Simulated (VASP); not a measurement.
**BN: single point with HSE06**

Crystal: BN.

```xyz
2
Lattice="0.0000 1.7707 1.8193 1.7707 0.0000 1.8193 1.7707 1.7707 0.0000" Properties=species:S:1:pos:R:3 pbc="T T T"
B     0.0000    0.0000    0.0000
N     0.8854    0.8854    0.9097
```

This cell differs from its parent crystal: epitaxial xy strain -1.9%.

```
Program             : VASP 6.6.1
Task                : single point
Functional          : HSE06
Potentials or basis : VASP PAW PBE potentials, release 64 (B, N)
Cutoff              : 520 eV
k mesh              : 8 × 8 × 8
Occupations         : gaussian, width 0.01 eV
Spin                : no spin polarisation
```

```json
{
 "Pressure": "8.5 GPa",
 "Band gap on the k mesh": "5.56 eV (least direct gap 10.58 eV)"
}
```

Stress tensor (GPa, compression positive):
```
14.77  0.00  0.00
 0.00 14.77  0.00
 0.00  0.00 -3.97
```

Levels at points of the mesh, in eV from the valence-band top:
```
           k point  band 1  band 2  band 3  band 4  band 5  band 6  band 7  band 8
(0.00, 0.00, 0.00)  -22.62   -0.29    0.00    0.00   10.58   10.58   10.77   12.63
(0.50, 0.00, 0.00)  -17.92  -12.07   -2.50   -2.04   11.80   12.79   12.86   17.65
(0.50, 0.50, 0.00)  -16.61  -10.39   -5.32   -5.32    6.06   11.28   20.87   20.87
(0.50, 0.00, 0.50)  -16.27   -9.96   -5.73   -5.71    5.56   10.62   20.68   21.15
```

Run time: 12 min on 1 thread of Intel(R) Xeon(R) 6975P-C (Granite Rapids) (shared host), peak memory 0.23 GiB.

Caveat: the cell differs from its parent crystal (epitaxial xy strain -1.9%); the stress differs along the axes, from -4 to 15 GPa; the PAW data sets were made with another functional, which shifts forces and pressure a little. A k mesh can miss the band edges.
